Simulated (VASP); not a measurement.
# GaSb in VASP: relaxation of the atoms with PBEsol

Aim: the relaxation of the atoms of GaSb with PBEsol.

Program: VASP 6.6.1. These are calculated values, not measurements. Logs are shortened: lines on timing, memory, paths and dates and some standing lists are left out, and cuts for length are marked.

## (1) The cell of the first run

The cell holds a slab with vacuum, 6 atoms: a = 4.321 Å, b = 4.321 Å, c = 24.639 Å, α = 90.00°, β = 90.00°, γ = 90.00°.

## (2) Relaxation of the atoms, PBEsol

Input file INCAR:

```
  ALGO = Fast
  DIPOL = 0.5 0.5 0.500
  EDIFF = 1E-7
  EDIFFG = -0.03
  ENCUT = 520
  GGA = PS
  IBRION = 2
  IDIPOL = 3
  ISIF = 2
  ISMEAR = 0
  KPAR = 4
  LASPH = T
  LCHARG = F
  LDIPOL = T
  LREAL = F
  LWAVE = F
  NELM = 80
  NSW = 90
  PREC = Accurate
  SIGMA = 0.1
```

Input file KPOINTS:

```
k-points
0
Gamma
  7 7 1
```

Input file POSCAR:

```
GaSb
1.0
    4.3212908973      0.0000000000      0.0000000000
    0.0000000000      4.3212908973      0.0000000000
    0.0000000000      0.0000000000     24.6390352424
Sb Ga
3 3
Selective dynamics
Direct
    0.0000000000      0.5000000000      0.3449810399  F F F
    0.5000000000      0.0000000000      0.4689962080  F F F
    0.0000000000      0.5000000000      0.5930113761  T T T
    0.5000000000      0.5000000000      0.4069886239  F F F
    0.0000000000      0.0000000000      0.5310037920  T T T
    0.5000000000      0.5000000000      0.6550189601  T T T
```

Potentials or basis: VASP PAW PBE potentials, release 64 (Sb, Ga_d).

Launch:

```sh
$ cat potpaw_PBE.64/Sb/POTCAR potpaw_PBE.64/Ga_d/POTCAR > POTCAR
$ mpirun -np 4 vasp_std > vasp.out
```

OUTCAR:

```text
EDIFF = 1E-7
   EDIFFG = -0.03
   ENCUT = 520
   GGA = PS
   IBRION = 2
   ISIF = 2
   ISMEAR = 0
   LASPH = T
   LREAL = F
   NELM = 80
   NSW = 90
   PREC = Accurate

 ion  position               nearest neighbor table
   1  0.000  0.500  0.345-   4 2.65   4 2.65
   2  0.500  0.000  0.469-   5 2.65   5 2.65   4 2.65   4 2.65
   3  0.000  0.500  0.593-   6 2.65   6 2.65   5 2.65   5 2.65
   4  0.500  0.500  0.407-   1 2.65   1 2.65   2 2.65   2 2.65
   5  0.000  0.000  0.531-   2 2.65   2 2.65   3 2.65   3 2.65
   6  0.500  0.500  0.655-   3 2.65   3 2.65

  LATTYP: Found a simple tetragonal cell.
 ALAT       =     4.3212908973
 C/A-ratio  =     5.7017765820

  Lattice vectors:

 A1 = (   4.3212908973,   0.0000000000,   0.0000000000)
 A2 = (   0.0000000000,   4.3212908973,   0.0000000000)
 A3 = (   0.0000000000,   0.0000000000,  24.6390352424)

Analysis of symmetry for initial positions (statically):
=====================================================================
 Subroutine PRICEL returns:
 Original cell was already a primitive cell.

 Routine SETGRP: Setting up the symmetry group for a
 simple tetragonal supercell.

 Subroutine GETGRP returns: Found  4 space group operations
 (whereof  4 operations were pure point group operations)
 out of a pool of 16 trial point group operations.

The static configuration has the point symmetry C_2v.

Analysis of symmetry for dynamics (positions and initial velocities):
=====================================================================
 Subroutine PRICEL returns:
 Original cell was already a primitive cell.

 Routine SETGRP: Setting up the symmetry group for a
 simple tetragonal supercell.

 Subroutine GETGRP returns: Found  4 space group operations
 (whereof  4 operations were pure point group operations)
 out of a pool of 16 trial point group operations.

The dynamic configuration has the point symmetry C_2v.

Analysis of constrained symmetry for selective dynamics:
=====================================================================
 Subroutine PRICEL returns:
 Original cell was already a primitive cell.

 Routine SETGRP: Setting up the symmetry group for a
 simple tetragonal supercell.

[... 114 lines left out ...]
   NELECT =      54.0000    total number of electrons
   NUPDOWN=      -1.0000    fix difference up-down
   EMIN   =  10.00;   EMAX   =-10.00  energy-range for DOS
   EFERMI =   0.00;   METHOD = LEGACY
   ISMEAR =     0;   SIGMA  =   0.10  broadening in eV -4-tet -1-fermi 0-gaus
   EFERMI_NEDOS =   21; number of points for ismear=-14 and -15
   IALGO  =     68    algorithm
   IMIX   =      4    mixing-type and parameters
     AMIX     =   0.40;   BMIX     =  1.00
     AMIX_MAG =   1.60;   BMIX_MAG =  1.00
  volume/ion in A,a.u.               =      76.68       517.48
  Fermi-wavevector in a.u.,A,eV,Ry     =   0.801535  1.514682  8.741178  0.642458
  Thomas-Fermi vector in A             =   1.909041
   LORBIT       =      0    0 simple, 1 ext, 2 COOP (PROOUT), +10 PAW based schemes
   GGA     = PS    functional components
   LHFCALC =     F    Hartree Fock is set to
   AEXX    =    0.0000 exact exchange contribution
   IVDW    =     0    specifies the selected vdW correction
   LEPSILON=     F    determine dielectric tensor
   LRPA    =     F    only Hartree local field effects (RPA)
 conjugate gradient relaxation of ions
 non-spin polarized calculation
 RMM-DIIS sequential band-by-band and
 Gauss-broadening in eV      SIGMA  =   0.10
  energy-cutoff  :      520.00
  volume of cell :      460.10
 maximum number of plane-waves:     12452
   NGX = 17   NGY = 17   NGZ = 91

 dipolmoment           0.000000      0.000000      0.034201 electrons x Angstroem

--------------------------------------- Ionic step        1  -------------------------------------------

 number of electron      54.0000041 magnetization

 Free energy of the ion-electron system (eV)
  ---------------------------------------------------
  ext. energy  EPLUGINS =         0.00000000
  ---------------------------------------------------
  free energy    TOTEN  =       -21.61278556 eV

  energy without entropy =      -21.58968042  energy(sigma->0) =      -21.60123299

------------------------ aborting loop because EDIFF is reached ----------------------------------------

  FORCE on cell =-STRESS in cart. coord.  units (eV):
  Direction    XX          YY          ZZ          XY          YZ          ZX
  --------------------------------------------------------------------------------------
  -------------------------------------------------------------------------------------
  Total       -0.1408047     -1.2278219      0.6825852      0.0000000      0.0000000      0.0000000
  in kB       -0.4903172     -4.2755820      2.3769320      0.0000000      0.0000000      0.0000000
  external PRESSURE =      -0.7963224 kB  Pullay stress =       0.0000000 kB
[... 227 lines left out ...]
--------------------------------------- Ionic step        7  -------------------------------------------

 number of electron      54.0000044 magnetization

 dipolmoment           0.000000      0.000000     -0.093614 electrons x Angstroem

 Free energy of the ion-electron system (eV)
  ---------------------------------------------------
  ext. energy  EPLUGINS =         0.00000000
  ---------------------------------------------------
  free energy    TOTEN  =       -21.63299300 eV

  energy without entropy =      -21.60747466  energy(sigma->0) =      -21.62023383

 E-fermi :  -1.3294     XC(G=0):  -4.1362

 val. band max:       -1.3435745056   @ k =   0.0000   0.0000   0.0000
 cond. band min:      -1.3212300981   @ k =   0.0000   0.1429   0.0000
 fundamental gap:      0.0223444076
 Fermi energy:        -1.3293666759

 k-point     1 :       0.0000    0.0000    0.0000
  band No.  band energies     occupation
      1     -16.1712      2.00000
      2     -16.1486      2.00000
      3     -16.1341      2.00000
      4     -16.1270      2.00000
      5     -16.1104      2.00000
      6     -16.0861      2.00000
[... 549 lines left out ...]
     31       1.0847      0.00000
     32       1.7018      0.00000

------------------------ aborting loop because EDIFF is reached ----------------------------------------

 vacuum level on the upper side and lower side of the slab       (xc-potential included)        -0.532         0.433

  FORCE on cell =-STRESS in cart. coord.  units (eV):
  Direction    XX          YY          ZZ          XY          YZ          ZX
  --------------------------------------------------------------------------------------
  -------------------------------------------------------------------------------------
  Total       -0.6392785     -1.4595454      0.1187238      0.0000000      0.0000000      0.0000000
  in kB       -2.2261272     -5.0825010      0.4134260      0.0000000      0.0000000      0.0000000
  external PRESSURE =      -2.2984007 kB  Pullay stress =       0.0000000 kB
[... 21 lines left out ...]
  FREE ENERGIE OF THE ION-ELECTRON SYSTEM (eV)
  ---------------------------------------------------
  free  energy   TOTEN  =       -21.6329930012 eV

  energy  without entropy=      -21.6074746584  energy(sigma->0) =      -21.62023383

 reached required accuracy - stopping structural energy minimisation

 vacuum level on the upper side and lower side of the slab         2.921         3.888
```

Run time: 13 min. Hardware: 4 MPI ranks of Oxide Virtual Turin-like, shared host; peak memory 0.64 GiB.

Results:

```
Free energy               : -21.6330 eV
Energy gained by relaxing : 3.4 meV/atom
Ionic steps               : 7
Band gap on the k mesh    : zero (bands 27 and 28 overlap by 0.91 eV)
```

Step by step:
```tsv
step	energy change (eV)	largest force on free atoms (eV/Å)	pressure (GPa)
1	0.0000	0.3705	-0.08
2	-0.0099	0.2615	-0.11
3	-0.0181	0.0545	-0.16
4	-0.0181	0.0447	-0.16
5	-0.0185	0.0416	-0.16
6	-0.0193	0.0357	-0.19
7	-0.0202	0.0292	-0.23
```

Final structure:
```yaml
crystal:
  lattice:
    - [4.32129, 0.00000, 0.00000]
    - [0.00000, 4.32129, 0.00000]
    - [0.00000, 0.00000, 24.63904]
  atoms:
    - { symbol: Sb, position: [0.00000, 0.50000, 0.34498] }
    - { symbol: Sb, position: [0.50000, 0.00000, 0.46900] }
    - { symbol: Sb, position: [0.00000, 0.50000, 0.59280] }
    - { symbol: Ga, position: [0.50000, 0.50000, 0.40699] }
    - { symbol: Ga, position: [0.00000, 0.00000, 0.53021] }
    - { symbol: Ga, position: [0.50000, 0.50000, 0.65874] }
```

Levels at points of the mesh, in eV from the Fermi level:
| k point | band 23 | band 24 | band 25 | band 26 | band 27 | band 28 | band 29 | band 30 | band 31 | band 32 |
| --- | --- | --- | --- | --- | --- | --- | --- | --- | --- | --- |
| (0.00, 0.00, 0.00) | -1.64 | -0.97 | -0.88 | -0.01 | 0.47 | 1.15 | 1.35 | 1.53 | 2.13 | 2.25 |

Caveat: the PAW data sets were made with another functional, which shifts forces and pressure a little; spin-orbit coupling is left out, which moves the levels of the heavy elements.

The gap in the log of VASP goes by the Fermi energy; the results here count the filled bands.